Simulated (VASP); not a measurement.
## CeCr2B2C: single point with LDA

The system is CeCr2B2C.

```
CELL_PARAMETERS angstrom
3.76288 0.00000 0.00000
0.00000 3.76288 0.00000
0.00000 0.00000 4.95624
ATOMIC_POSITIONS crystal
Ce 0.00000 0.00000 0.00000
B 0.50000 0.50000 0.22400
B 0.50000 0.50000 0.77600
Cr 0.00000 0.50000 0.50000
Cr 0.50000 0.00000 0.50000
C 0.00000 0.00000 0.50000
```

| Item | Value |
| --- | --- |
| Program | VASP 6.6.1 |
| Task | single point |
| Functional | LDA |
| Potentials or basis | VASP PAW LDA potentials, release 64 (Ce, B, Cr_pv, C) |
| Cutoff | 520 eV |
| k mesh | 5 × 5 × 4 |
| Occupations | fermi-dirac, width 0.1 eV |
| Spin | no spin polarisation |

```
Pressure               : -9.3 GPa
Largest force          : 0.099 eV/Å
Band gap on the k mesh : zero (bands 23 and 24 overlap by 0.38 eV)
```

Forces on the atoms (eV/Å):
```
Ce   0.000  0.000  0.000
B    0.000  0.000 -0.099
B    0.000  0.000  0.099
Cr   0.000  0.000  0.000
Cr   0.000  0.000  0.000
C    0.000  0.000  0.000
```

Stress tensor (GPa, compression positive):
```
-9.78  0.00  0.00
 0.00 -9.78  0.00
 0.00  0.00 -8.27
```

Levels at points of the mesh, in eV from the Fermi level:
```
           k point  band 20  band 21  band 22  band 23  band 24  band 25  band 26  band 27
(0.00, 0.00, 0.00)    -1.38    -0.75    -0.14     0.22     0.22     0.26     0.26     0.61
(0.00, 0.00, 0.50)    -1.28    -0.33    -0.10    -0.10     0.05     0.82     0.89     0.89
```

It took 100 s on 1 thread of AMD EPYC 7R43 64-Core Processor (Zen 3), with other jobs on the host, peak memory 0.15 GiB.

Caveat: the cell stands under tension; spin-orbit coupling is left out, which moves the levels of the heavy elements; the run has no spin polarisation; semilocal functionals describe open f shells poorly, which spoils levels, moments and volumes. Spin polarisation is off, so any magnetic state and its effect on volume and gap are missing.
